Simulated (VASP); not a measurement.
# Cr (Im-3m) in VASP: relaxation of cell and atoms with PBEsol

Aim: the relaxation of cell and atoms of Cr with PBEsol.

Everything below comes from runs of VASP 6.6.1. Logs are shortened: lines on timing, memory, paths and dates and some standing lists are left out, and cuts for length are marked.

## Step 1: The cell of the first run

Symmetry: Im-3m, No. 229, cubic system. The conventional cell has a = 2.880 Å, b = 2.880 Å, c = 2.880 Å, α = 90.00°, β = 90.00°, γ = 90.00°. Cr (site symmetry m-3m) has 14 Cr at 2.49 to 2.88 Å within 3.3 Å.

## Step 2: Relaxation of cell and atoms, PBEsol, target pressure 25 GPa, at which the enthalpy is minimised

INCAR reads:

```
PREC = Accurate
ENCUT = 600
EDIFF = 1E-6
ISMEAR = 0
SIGMA = 0.1
LREAL = False
LASPH = True
NELM = 100
ALGO = Fast
ISIF = 3
LWAVE = False
LCHARG = False
GGA = PS
IBRION = 2
NSW = 80
EDIFFG = -0.003
PSTRESS = 250.0
```

KPOINTS reads:

```
regular mesh
0
Gamma
  38 38 38
```

POSCAR reads:

```
Cr
1.0
    2.8800000000      0.0000000000      0.0000000000
    0.0000000000      2.8800000000      0.0000000000
    0.0000000000      0.0000000000      2.8800000000
Cr
2
Direct
    0.0000000000      0.0000000000      0.0000000000
    0.5000000000      0.5000000000      0.5000000000
```

Potentials or basis: VASP PAW PBE potentials, release 64 (Cr_pv).

Command:

```console
$ cat potpaw_PBE.64/Cr_pv/POTCAR > POTCAR
$ mpirun -np 1 vasp_std > vasp.out
```

OUTCAR:

```text
PREC = Accurate
   ENCUT = 600
   EDIFF = 1E-6
   ISMEAR = 0
   LREAL = False
   LASPH = True
   NELM = 100
   ISIF = 3
   GGA = PS
   IBRION = 2
   NSW = 80
   EDIFFG = -0.003
   PSTRESS = 250.0

 ion  position               nearest neighbor table
   1  0.000  0.000  0.000-   2 2.49   2 2.49   2 2.49   2 2.49   2 2.49   2 2.49   2 2.49   2 2.49

   2  0.500  0.500  0.500-   1 2.49   1 2.49   1 2.49   1 2.49   1 2.49   1 2.49   1 2.49   1 2.49

  LATTYP: Found a simple cubic cell.
 ALAT       =     2.8800000000

  Lattice vectors:

 A1 = (   2.8800000000,   0.0000000000,   0.0000000000)
 A2 = (   0.0000000000,   2.8800000000,   0.0000000000)
 A3 = (   0.0000000000,   0.0000000000,   2.8800000000)

Analysis of symmetry for initial positions (statically):
=====================================================================
 Subroutine PRICEL returns following result:

  LATTYP: Found a body centered cubic cell.
 ALAT       =     2.8800000000

  Lattice vectors:

 A1 = (   1.4400000000,   1.4400000000,  -1.4400000000)
 A2 = (  -1.4400000000,   1.4400000000,   1.4400000000)
 A3 = (   1.4400000000,  -1.4400000000,   1.4400000000)

   2 primitive cells build up your supercell.

 Routine SETGRP: Setting up the symmetry group for a
 simple cubic supercell.

 Subroutine GETGRP returns: Found 48 space group operations
 (whereof 48 operations were pure point group operations)
 out of a pool of 48 trial point group operations.

The static configuration has the point symmetry O_h .

Analysis of symmetry for dynamics (positions and initial velocities):
=====================================================================
 Subroutine PRICEL returns following result:

  LATTYP: Found a body centered cubic cell.
 ALAT       =     2.8800000000

  Lattice vectors:

 A1 = (   1.4400000000,   1.4400000000,  -1.4400000000)
 A2 = (  -1.4400000000,   1.4400000000,   1.4400000000)
 A3 = (   1.4400000000,  -1.4400000000,   1.4400000000)

   2 primitive cells build up your supercell.

 Routine SETGRP: Setting up the symmetry group for a
 simple cubic supercell.

 Subroutine GETGRP returns: Found 48 space group operations
 (whereof 48 operations were pure point group operations)
 out of a pool of 48 trial point group operations.

The dynamic configuration has the point symmetry O_h .

 Subroutine INISYM returns: Found 48 space group operations
 (whereof 48 operations are pure point group operations),
 and found     2 'primitive' translations

----------------------------------------------------------------------------------------

                                     Primitive cell

  volume of cell :      11.9439

  direct lattice vectors                    reciprocal lattice vectors
     1.440000000  1.440000000 -1.440000000     0.347222222  0.347222222  0.000000000
    -1.440000000  1.440000000  1.440000000     0.000000000  0.347222222  0.347222222
     1.440000000 -1.440000000  1.440000000     0.347222222  0.000000000  0.347222222

  length of vectors
     2.494153163  2.494153163  2.494153163     0.491046376  0.491046376  0.491046376

  position of ions in fractional coordinates (direct lattice)
     0.000000000  0.000000000  0.000000000

  ion indices of the primitive-cell ions
   primitive index   ion index
                 1           1

----------------------------------------------------------------------------------------

 KPOINTS: regular mesh

Automatic generation of k-mesh.
 Grid dimensions read from file:
 generate k-points for:   38   38   38

 Generating k-lattice:

  Cartesian coordinates                     Fractional coordinates (reciprocal lattice)
     0.009137427  0.000000000  0.000000000     0.026315789  0.000000000  0.000000000
     0.000000000  0.009137427  0.000000000     0.000000000  0.026315789  0.000000000
     0.000000000  0.000000000  0.009137427     0.000000000  0.000000000  0.026315789

  Length of vectors
     0.009137427  0.009137427  0.009137427

  Shift w.r.t. Gamma in fractional coordinates (k-lattice)
     0.000000000  0.000000000  0.000000000

 Subroutine IBZKPT returns following result:
 ===========================================

 Found   1540 irreducible k-points:

 Following reciprocal coordinates:
            Coordinates               Weight
  0.000000  0.000000  0.000000      1.000000
  0.026316  0.000000  0.000000      6.000000
  0.052632  0.000000  0.000000      6.000000
  0.078947  0.000000  0.000000      6.000000
  0.105263  0.000000  0.000000      6.000000
  0.131579  0.000000  0.000000      6.000000
[... 16 lines left out ...]
  0.078947  0.026316  0.000000     24.000000
  0.105263  0.026316  0.000000     24.000000
 [... further k-points ...]
   k-points           NKPTS =   1540   k-points in BZ     NKDIM =   1540   number of bands    NBANDS=     16
   number of dos      NEDOS =    301   number of ions     NIONS =      2
   total plane-waves  NPLWV =  13824
   dimension x,y,z NGX =    24 NGY =   24 NGZ =   24
   dimension x,y,z NGXF=    48 NGYF=   48 NGZF=   48
   ions per type =               2
   NGX,Y,Z   is equivalent  to a cutoff of  13.85, 13.85, 13.85 a.u.
   NGXF,Y,Z  is equivalent  to a cutoff of  27.71, 27.71, 27.71 a.u.
 SYSTEM =  unknown system
   PREC   = accura    normal or accurate (medium, high low for compatibility)
   ISTART =      0    job   : 0-new  1-cont  2-samecut
   ICHARG =      2    charge: 1-file 2-atom 10-const
   ISPIN  =      1    spin polarized calculation?
   LNONCOLLINEAR =      F non collinear calculations
   LSORBIT =      F    spin-orbit coupling
   LASPH  =      T    aspherical Exc in radial PAW
   ENCUT  =  600.0 eV  44.10 Ry    6.64 a.u.   5.75  5.75  5.75*2*pi/ulx,y,z
   NELM   =    100;   NELMIN=  2; NELMDL= -5     # of ELM steps
   EDIFF  = 0.1E-05   stopping-criterion for ELM
   LREAL  =      F    real-space projection
   EDIFFG = -.3E-02   stopping-criterion for IOM
   NSW    =     80    number of steps for IOM
   IBRION =      2    ionic relax: 0-MD 1-quasi-New 2-CG
   NFREE  =      1    steps in history (QN), initial steepest desc. (CG)
   ISIF   =      3    stress and relaxation
   ISYM   =      2    0-nonsym 1-usesym 2-fastsym
   POTIM  = 0.5000    time-step for ionic-motion
   TEBEG  =    0.0;   TEEND  =   0.0 temperature during run
   PSTRESS=  250.0 pullay stress
   NELECT =      24.0000    total number of electrons
   NUPDOWN=      -1.0000    fix difference up-down
   EMIN   =  10.00;   EMAX   =-10.00  energy-range for DOS
   EFERMI =   0.00;   METHOD = LEGACY
   ISMEAR =     0;   SIGMA  =   0.10  broadening in eV -4-tet -1-fermi 0-gaus
   EFERMI_NEDOS =   21; number of points for ismear=-14 and -15
   IALGO  =     68    algorithm
   IMIX   =      4    mixing-type and parameters
     AMIX     =   0.40;   BMIX     =  1.00
     AMIX_MAG =   1.60;   BMIX_MAG =  1.00
  volume/ion in A,a.u.               =      11.94        80.60
  Fermi-wavevector in a.u.,A,eV,Ry     =   1.639656  3.098501 36.578882  2.688472
  Thomas-Fermi vector in A             =   2.730425
   LORBIT       =      0    0 simple, 1 ext, 2 COOP (PROOUT), +10 PAW based schemes
   GGA     = PS    functional components
   LHFCALC =     F    Hartree Fock is set to
   AEXX    =    0.0000 exact exchange contribution
   IVDW    =     0    specifies the selected vdW correction
   LEPSILON=     F    determine dielectric tensor
   LRPA    =     F    only Hartree local field effects (RPA)
 conjugate gradient relaxation of ions
 non-spin polarized calculation
 RMM-DIIS sequential band-by-band and
 Gauss-broadening in eV      SIGMA  =   0.10
  energy-cutoff  :      600.00
  volume of cell :       23.89
 maximum number of plane-waves:       840
 NGX is ok and might be reduce to    24
   NGX = 11   NGY = 11   NGZ = 11

--------------------------------------- Ionic step        1  -------------------------------------------

 number of electron      23.9999979 magnetization

 Free energy of the ion-electron system (eV)
  ---------------------------------------------------
  ext. energy  EPLUGINS =         0.00000000
  ---------------------------------------------------
  free energy    TOTEN  =       -20.39461573 eV

  energy without entropy =      -20.38748323  energy(sigma->0) =      -20.39104948

------------------------ aborting loop because EDIFF is reached ----------------------------------------

  FORCE on cell =-STRESS in cart. coord.  units (eV):
  Direction    XX          YY          ZZ          XY          YZ          ZX
  --------------------------------------------------------------------------------------
  -------------------------------------------------------------------------------------
  Total       -2.6001273     -2.6001273     -2.6001273     -0.0000000      0.0000000      0.0000000
  in kB     -174.3924715   -174.3924715   -174.3924715     -0.0000000      0.0000000      0.0000000
  external PRESSURE =    -424.3924715 kB  Pullay stress =     250.0000000 kB
[... 137 lines left out ...]
  enthalpy is  TOTEN    =       -17.1521564277 eV   P V=        3.2409753746

--------------------------------------- Ionic step        5  -------------------------------------------

 number of electron      23.9999994 magnetization

 Free energy of the ion-electron system (eV)
  ---------------------------------------------------
  ext. energy  EPLUGINS =         0.00000000
  ---------------------------------------------------
  free energy    TOTEN  =       -20.37509403 eV

  energy without entropy =      -20.36874759  energy(sigma->0) =      -20.37192081

 E-fermi :  12.5294     XC(G=0): -14.5066

 val. band max:       12.5280378023   @ k =   0.4474   0.3684   0.0000
 cond. band min:      12.5308932844   @ k =   0.1842   0.1579   0.1053
 fundamental gap:      0.0028554821
 Fermi energy:        12.5293618521

 k-point     1 :       0.0000    0.0000    0.0000
  band No.  band energies     occupation
      1     -30.7913      2.00000
      2     -30.7913      2.00000
      3     -30.7913      2.00000
      4     -29.9042      2.00000
      5     -29.9042      2.00000
      6     -29.9042      2.00000
[... 8 lines left out ...]
     15      15.3905      0.00000
     16      15.3905      0.00000
[... 420 lines left out ...]
  band No.  band energies     occupation
      1     -30.8013      2.00000
      2     -30.7644      2.00000
      3     -30.7579      2.00000
      4     -29.9677      2.00000
      5     -29.9280      2.00000
      6     -29.9209      2.00000
[... 8 lines left out ...]
     15      14.9601      0.00000
     16      15.0009      0.00000

 [... further k-points ...]
[... 5 lines left out ...]
  --------------------------------------------------------------------------------------
  -------------------------------------------------------------------------------------
  Total        3.2192398      3.2192398      3.2192398      0.0000000      0.0000000      0.0000000
  in kB      249.7995786    249.7995786    249.7995786      0.0000000      0.0000000      0.0000000
  external PRESSURE =      -0.2004214 kB  Pullay stress =     250.0000000 kB
[... 17 lines left out ...]
  FREE ENERGIE OF THE ION-ELECTRON SYSTEM (eV)
  ---------------------------------------------------
  free  energy   TOTEN  =       -20.3750940254 eV

  energy  without entropy=      -20.3687475926  energy(sigma->0) =      -20.37192081

  enthalpy is  TOTEN    =       -17.1532713085 eV   P V=        3.2218227169

 reached required accuracy - stopping structural energy minimisation
```

It took 61 min on 1 thread of Oxide Virtual Turin-like, shared host; peak memory 0.68 GiB.

Results:

```
Free energy                                                : -20.3751 eV
Relaxed volume                                             : 10.32 Å³/atom
Relaxed cell                                               : a = 2.743 Å, b = 2.743 Å, c = 2.743 Å, α = 90.00°, β = 90.00°, γ = 90.00°
Space group after relaxing (to 0.1 Å)                      : Im-3m (No. 229)
Energy change on relaxing (the run minimises the enthalpy) : +9.8 meV/atom
Ionic steps                                                : 5
Pressure after relaxing                                    : 25.0 GPa
Band gap on the k mesh                                     : zero (bands 12 and 13 overlap by 1.81 eV)
```

The path:
| step | energy change (eV) | largest force (eV/Å) | pressure (GPa) | volume (Å³) |
| --- | --- | --- | --- | --- |
| 1 | 0.0000 | 0.0000 | -17.44 | 23.89 |
| 2 | 4.7776 | 0.0000 | 291.55 | 14.53 |
| 3 | 0.1254 | 0.0000 | 18.32 | 21.02 |
| 4 | 0.0015 | 0.0000 | 22.77 | 20.77 |
| 5 | 0.0195 | 0.0000 | 24.98 | 20.65 |

Final structure:
```yaml
crystal:
  lattice:
    - [2.74341, 0.00000, 0.00000]
    - [0.00000, 2.74341, 0.00000]
    - [0.00000, 0.00000, 2.74341]
  atoms:
    - { symbol: Cr, position: [0.00000, 0.00000, 0.00000] }
    - { symbol: Cr, position: [0.50000, 0.50000, 0.50000] }
```

Caveat: the cell is relaxed towards a set pressure, so the run minimises the enthalpy, not the energy; the PAW data sets were made with another functional, which shifts forces and pressure a little; the run has no spin polarisation. Spin polarisation is off, so any magnetic state and its effect on volume and gap are missing.
